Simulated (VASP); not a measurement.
Here is a VASP 6.6.1 calculation.

POSCAR

```
SrCl2
1.0
    0.0000000000      3.5461420000      3.5461420000
    3.5461420000      0.0000000000      3.5461420000
    3.5461420000      3.5461420000      0.0000000000
Sr Cl
1 2
Direct
    0.0000000000      0.0000000000      0.0000000000
    0.2500000000      0.2500000000      0.2500000000
    0.7500000000      0.7500000000      0.7500000000
```

Contents of INCAR.step1:

```
SYSTEM = SrCl2
ALGO     = Normal         ! electronic algorithm
EDIFF    = 1E-5           ! SCF threshold, eV
ENCUT    = 550            ! plane-wave cutoff, eV
GGA      = PE             ! functional
GGA_COMPAT= .False.      
ISMEAR   = 1              ! smearing method
LASPH    = .True.         ! aspherical terms in the spheres
LCHARG   = .False.        ! write CHGCAR
LREAL    = .False.        ! projectors in reciprocal space
LWAVE    = .True.         ! write WAVECAR
NBANDS   = 19             ! bands
NELM     = 120            ! most SCF steps
PREC     = Accurate       ! precision mode
SIGMA    = 0.022          ! smearing width, eV
```

File INCAR.step2:

```
SYSTEM = SrCl2
ALGO     = Normal         ! electronic algorithm
EDIFF    = 1E-6           ! SCF threshold, eV
ENCUT    = 550            ! plane-wave cutoff, eV
GGA_COMPAT= .False.      
ISIF     = 2              ! what is computed and relaxed
ISMEAR   = 1              ! smearing method
ISTART   = 1            
LASPH    = .True.         ! aspherical terms in the spheres
LCHARG   = .False.        ! write CHGCAR
LMIXTAU  = .True.       
LREAL    = .False.        ! projectors in reciprocal space
LWAVE    = .False.        ! write WAVECAR
METAGGA  = R2SCAN         ! meta-GGA
NBANDS   = 19             ! bands
NELM     = 120            ! most SCF steps
PREC     = Accurate       ! precision mode
SIGMA    = 0.022          ! smearing width, eV
```

File KPOINTS:

```
k-points
0
Gamma
  5 5 5
  0 0 0
```

Potentials or basis: VASP PAW PBE potentials, release 64 (Sr_sv, Cl).

Command:

```sh
$ cat potpaw_PBE.64/Sr_sv/POTCAR potpaw_PBE.64/Cl/POTCAR > POTCAR
$ cp INCAR.step1 INCAR
$ mpirun -np 1 vasp_std > vasp.out
$ cp INCAR.step2 INCAR
$ mpirun -np 1 vasp_std > vasp.out
```

**Question.** Predict the band gap on the k mesh.

**Answer.** 5.85 eV (least direct gap 6.11 eV).

**Question.** Estimate the pressure.

**Answer.** -1.4 GPa.

Caveat: the PAW data sets were made with another functional, which shifts forces and pressure a little; an odd mesh through Γ misses points on the zone boundary, where band edges can lie.

The r2SCAN single point behind this (3 atoms in its input) took 3 min (wall time) on one MPI rank of Intel Xeon (Emerald Rapids). The host was shared with other jobs, which can slow a run.
